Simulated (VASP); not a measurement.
Wanted: the native input for a VASP 6.6.1 run.

```yaml
Task: single point
Functional: HSE06
Potentials_or_basis: VASP PAW PBE potentials, release 64 (Li_sv, Cl)
Cutoff: 520 eV
k_mesh: 6 × 6 × 6
Occupations: gaussian, width 0.01 eV
Spin: no spin polarisation
Dipole_correction: no
Grid_for_exact_exchange_PRECFOCK: Normal
Further_INCAR_settings: ALGO = Normal; EDIFF = 1e-06; NBANDS = 12
Share_of_exact_exchange: 0.25
Screening_parameter: 0.2079 1/Å
```

LiCl:

```
Li Cl
1.0
     3.27112    0.00000    0.00000
     0.00000    3.27112    0.00000
     0.00000    0.00000    3.29991
Li Cl
1 1
Direct
  0.00000 0.00000 0.00000
  0.50000 0.50000 0.50000
```

This cell differs from its parent crystal: uniaxial z strain +0.9%.

These files were run (other wordings do the same):

POSCAR

```
LiCl
1.0
    3.2711235777      0.0000000000      0.0000000000
    0.0000000000      3.2711235777      0.0000000000
    0.0000000000      0.0000000000      3.2999094652
Li Cl
1 1
Direct
    0.0000000000      0.0000000000      0.0000000000
    0.5000000000      0.5000000000      0.5000000000
```

INCAR.step1

```
SYSTEM = LiCl
  ALGO = Normal
  EDIFF = 1E-5
  ENCUT = 520
  GGA = PE
  ISIF = 2
  ISMEAR = 0
  LASPH = .True.
  LCHARG = .False.
  LREAL = .False.
  LWAVE = .True.
  NBANDS = 12
  NELM = 60
  PREC = Accurate
  SIGMA = 0.01
```

INCAR.step2

```
SYSTEM = LiCl
  ALGO = Normal
  EDIFF = 1E-6
  ENCUT = 520
  GGA = PE
  HFSCREEN = 0.2079
  ISIF = 2
  ISMEAR = 0
  ISTART = 1
  LASPH = .True.
  LCHARG = .False.
  LHFCALC = .True.
  LREAL = .False.
  LWAVE = .False.
  NBANDS = 12
  NELM = 60
  PREC = Accurate
  PRECFOCK = Normal
  SIGMA = 0.01
```

KPOINTS

```
k-points
0
Gamma
  6 6 6
  0 0 0
```

Potentials or basis: VASP PAW PBE potentials, release 64 (Li_sv, Cl).

The run is started by

```bash
$ cat potpaw_PBE.64/Li_sv/POTCAR potpaw_PBE.64/Cl/POTCAR > POTCAR
$ cp INCAR.step1 INCAR
$ mpirun -np 1 vasp_std > vasp.out
$ cp INCAR.step2 INCAR
$ mpirun -np 1 vasp_std > vasp.out
```

It gave:

```
Band gap on the k mesh : 5.63 eV (least direct gap 6.41 eV)
```

Caveat: the cell differs from its parent crystal (uniaxial z strain +0.9%); the structure was generated, so it needn't be the stable form of LiCl.

Wall time 13 min on 1 thread of Intel(R) Xeon(R) Platinum 8488C (Sapphire Rapids) (shared host), peak memory 0.26 GiB.
